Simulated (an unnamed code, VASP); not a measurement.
One calculation of ZnHgO2, two programs

Contents of INCAR:

```
SYSTEM = ZnHgO2
ALGO = Normal
EDIFF = 1E-6
ENCUT = 600
GGA = PE
GGA_COMPAT = .FALSE.
ISIF = 2
ISMEAR = -1
LASPH = .TRUE.
LCHARG = .TRUE.
LELF = .TRUE.
LREAL = .FALSE.
LVHAR = .TRUE.
LWAVE = .FALSE.
NBANDS = 26
NELM = 120
PREC = Accurate
SIGMA = 0.02
```

Contents of KPOINTS:

```
k-points
0
G
  10 10 10
  0 0 0
```

File POSCAR:

```
ZnHgO2
1.0
    1.6648547740      0.9612043519      5.9297020225
   -1.6648547740      0.9612043519      5.9297020225
    0.0000000000     -1.9224087039      5.9297020225
Zn Hg O
1 1 2
Direct
    0.9988710770     -0.0011289230     -0.0011289230
    0.4914754374      0.4914754374      0.4914754374
    0.3678221925      0.3678221925      0.3678221925
    0.8918312932      0.8918312932      0.8918312932
```

Input for the unnamed code:

```yaml
crystal:
  lattice:
    - [1.664854774, 0.9612043519, 5.9297020225]
    - [-1.664854774, 0.9612043519, 5.9297020225]
    - [0.0, -1.9224087039, 5.9297020225]
  atoms:
    - { symbol: Zn, position: [0.998871077, -0.001128923, -0.001128923] }
    - { symbol: Hg, position: [0.4914754374, 0.4914754374, 0.4914754374] }
    - { symbol: O, position: [0.3678221925, 0.3678221925, 0.3678221925] }
    - { symbol: O, position: [0.8918312932, 0.8918312932, 0.8918312932] }
kpoints:
  mp_grid: { grid: [10, 10, 10] }
  band_path:
    path:
      - [0.0, 0.0, 0.0]
      - [-0.5, -0.5, -0.5]
      - [-0.5, -0.1841842607, -0.8158157393]
      - [-0.1841842607, 0.1841842607, -0.5]
      - [0.0, 0.0, -0.5]
      - [0.0, 0.3420921304, -0.3420921304]
      - [-0.3420921304, 0.0, -0.6579078696]
      - [-0.5, 0.0, -0.5]
      - [0.1, 0.1, 0.1]
    npoints: 1
hamiltonian:
  xc: pbe
scf:
  occupations: { method: fermi_dirac, width: 0.02 }
  n_extra_bands: 5
output:
  forces: true
  stress: true
  eigenvalues: true
```

Alike in both runs: task single point; functional PBE; k mesh 10 × 10 × 10; occupations fermi-dirac, width 0.02 eV; no spin polarisation.

```csv
,VASP,unnamed code
version,VASP 6.6.1,unnamed code
potentials or method,"VASP PAW PBE potentials, release 64 (Zn, Hg, O)","plane waves, PAW"
plane-wave cutoff (eV),600,420
valence electrons in the cell,36,44
```

|  | VASP | unnamed code | unnamed code less VASP |
| --- | --- | --- | --- |
| pressure (GPa) | 6.0 | 4.9 | -1.05 |
| traceless stress, the component that is largest in VASP (GPa) | 0.85 | 0.52 | -0.338 |
| rms of the force components (eV/Å) | 0.043 | 0.031 | -0.0115 |

Atom by atom the forces differ by 0.017 eV/Å (rms over components). VASP's potentials hold 36 valence electrons a cell and the unnamed code's 44, so a difference there can come from the potentials and not from the codes.

Neither program's run includes spin-orbit coupling.

Run times:

- unnamed code: 9.4 s of wall time on 2 threads of an Arm Neoverse V1, started by `dft run input.yaml --threads 2 --pin off --max-ram 2764MiB --backend cpu --events-out ev --progress --plain --runs-dir out`.

Each time is that of a single run on a shared host, so it is rough. A run may also have computed things that aren't shown. The unnamed code was a development build.
